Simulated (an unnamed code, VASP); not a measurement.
# BO: VASP beside the unnamed code

INCAR

```
PREC = Accurate
ENCUT = 600
EDIFF = 1E-7
ISMEAR = 0
SIGMA = 0.1
LREAL = F
LASPH = T
NELM = 100
ALGO = Normal
ISIF = 3
LWAVE = F
LCHARG = F
GGA = PE
IBRION = 2
NSW = 90
EDIFFG = -0.04
```

Contents of KPOINTS:

```
regular mesh
0
Gamma
  12 12 12
```

POSCAR

```
BO
1.0
    1.1947850717      0.6898094828      4.6246194524
   -1.1947850717      0.6898094828      4.6246194524
    0.0000000000     -1.3796189655      4.6246194524
B O
1 1
Direct
    0.7339745244      0.7339745244      0.7339745244
    0.0238551356      0.0238551356      0.0238551356
```

Input for the unnamed code:

```yaml
crystal:
  lattice:
    - [1.1947850717, 0.6898094828, 4.6246194524]
    - [-1.1947850717, 0.6898094828, 4.6246194524]
    - [0.0, -1.3796189655, 4.6246194524]
  atoms:
    - { symbol: B, position: [0.7339745244, 0.7339745244, 0.7339745244] }
    - { symbol: O, position: [0.0238551356, 0.0238551356, 0.0238551356] }
basis:
  ecutwfc: 420
kpoints:
  mp_grid: { grid: [12, 12, 12] }
hamiltonian:
  xc: pbe
scf:
  occupations: { method: gaussian, width: 0.1 }
  lower_state_search: "off"
output:
  forces: true
  stress: true
  eigenvalues: true
relax:
  adjacent_minimum: "off"
  f_tol: 0.04
  max_steps: 70
  cell: { stress_tol: 0.4 }
```

Alike in both runs: task relaxation of cell and atoms; functional PBE; k mesh 12 × 12 × 12; occupations gaussian, width 0.1 eV; no spin polarisation.

|  | VASP | unnamed code |
| --- | --- | --- |
| version | VASP 6.6.1 | unnamed code |
| potentials or method | VASP PAW PBE potentials, release 64 (B, O) | scalar-relativistic, plane waves, PAW |
| plane-wave cutoff (eV) | 600 | 420 |
| valence electrons in the cell | 9 | 9 |

The unnamed code gave:

* gap on the k mesh at the Fermi level, each at its own relaxed structure (eV): none
* relaxed volume (Å³/atom): 11.52
* relaxed length of the cell vector where the two differ most in proportion (Å): 4.847

Question: Estimate VASP's values.

Answer: gap on the k mesh at the Fermi level, each at its own relaxed structure (eV): none; relaxed volume (Å³/atom): 11.50; relaxed length of the cell vector where the two differ most in proportion (Å): 4.822.

A gap of «none» marks a metal or a gap that the smearing closes.

How long it took:

- unnamed code: 11 s of wall time on 1 thread of an Arm Neoverse V2, started by `dft run input.yaml --threads 1 --pin off --max-ram 2048MiB --backend cpu --events-out ev --progress --plain --runs-dir out`.

Each time is that of a single run on a shared host, so it is rough. The unnamed code's time covers its whole relaxation, of 3 steps. The unnamed code was a development build.
